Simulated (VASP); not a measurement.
**Zr: single point with PBE**

Crystal: Zr.

```
Zr
1.0
     3.29099   -0.01377   -0.01405
    -1.65742    2.85029   -0.01930
    -0.02248   -0.04866    5.25874
Zr
2
Direct
  0.31597 0.65257 0.25932
  0.68234 0.35254 0.74510
```

```yaml
Program: VASP 6.6.1
Task: single point
Functional: PBE
Potentials_or_basis: VASP PAW PBE potentials, release 64 (Zr_sv)
Cutoff: 500 eV
k_mesh: 8 × 8 × 4
Occupations: methfessel-paxton, width 0.15 eV
Spin: no spin polarisation
Dipole_correction: no
Further_INCAR_settings: ALGO = Normal; EDIFF = 1e-06; NBANDS = 19
```

```
Pressure               : -4.1 GPa
Largest force          : 0.289 eV/Å
Band gap on the k mesh : zero (bands 12 and 13 overlap by 0.98 eV)
```

Forces in eV/Å, atoms in the order of the input:
```
Zr   0.069  0.095 -0.264
Zr  -0.069 -0.095  0.264
```

Stress tensor (GPa, compression positive):
```
-3.56  0.83  0.23
 0.83 -4.31  0.51
 0.23  0.51 -4.46
```

Levels at points of the mesh, in eV from the Fermi level:
| k point | band 10 | band 11 | band 12 | band 13 | band 14 | band 15 |
| --- | --- | --- | --- | --- | --- | --- |
| (0.00, 0.00, 0.00) | -2.93 | 0.72 | 0.74 | 0.89 | 1.06 | 1.33 |
| (0.50, 0.00, 0.00) | -2.35 | -1.87 | -0.37 | 0.37 | 0.53 | 1.29 |
| (0.00, 0.50, 0.00) | -2.43 | -2.14 | -0.26 | 0.46 | 0.99 | 1.41 |
| (0.50, 0.50, 0.00) | -2.41 | -2.01 | -0.36 | 0.56 | 0.68 | 1.27 |
| (0.00, 0.00, 0.50) | -3.92 | -0.26 | 0.25 | 0.64 | 0.67 | 0.81 |
| (0.50, 0.00, 0.50) | -2.77 | -1.13 | -0.83 | 1.37 | 1.54 | 1.87 |
| (0.00, 0.50, 0.50) | -2.64 | -1.12 | -0.96 | 1.34 | 1.45 | 1.89 |
| (0.50, 0.50, 0.50) | -2.72 | -1.16 | -0.89 | 1.34 | 1.39 | 1.96 |

It took 2.1 min on 1 thread of Intel Xeon 8481C, on a shared host, peak memory 0.22 GiB.

Caveat: the cell stands under tension.
